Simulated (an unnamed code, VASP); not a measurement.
**Two plane-wave programs on Os**

```
CELL_PARAMETERS angstrom
-1.52356 1.52356 1.52356
1.52356 -1.52356 1.52356
1.52356 1.52356 -1.52356
ATOMIC_POSITIONS crystal
Os 0.00000 0.00000 0.00000
```

Alike in both runs: functional LDA; k mesh 16 × 16 × 16; occupations gaussian, width 0.1 eV; no spin polarisation.

The unnamed code relaxed the structure, and its values are those at the end. VASP's run is a single point on that final structure, the one shown.

|  | VASP | unnamed code |
| --- | --- | --- |
| version | VASP 6.6.1 | unnamed code |
| potentials or method | VASP PAW LDA potentials, release 64 (Os) | scalar-relativistic, plane waves, PAW |
| plane-wave cutoff (eV) | 600 | 420 |
| valence electrons in the cell | 8 | 16 |

The unnamed code gave:

```
gap on the k mesh at the Fermi level (eV) : none
pressure (GPa)                            : 0.0
```

Question: What did VASP give for the same quantities?

Answer: gap on the k mesh at the Fermi level (eV): none; pressure (GPa): 1.3.

The unnamed code warns that its potentials were made for another functional, while VASP's fit it. LDA's correlation is that of Perdew and Zunger in VASP and of Perdew and Wang (1992) in the unnamed code. A gap of «none» marks a metal or a gap that the smearing closes. VASP's potentials hold 8 valence electrons a cell and the unnamed code's 16, so a difference there can come from the potentials and not from the codes.

Neither program's run includes spin-orbit coupling.

How long it took:

|  | unnamed code | VASP |
| --- | --- | --- |
| wall time | 16 s | not given |
| run on | 2 threads | 1 core |
| processor | Intel Xeon at 2.6 GHz (Ice Lake) | Intel Xeon 8259CL |
| launch command | `dft run input.yaml --threads 2 --pin off --max-ram 6144MiB --backend cpu --events-out ev --progress --plain --runs-dir out` | `mpirun -np 1 vasp_std > vasp.out` |

Each time is that of a single run on a shared host, so it is rough. The unnamed code's time covers its whole relaxation, of 5 steps. The unnamed code was a development build. These times show the scale of the cost.
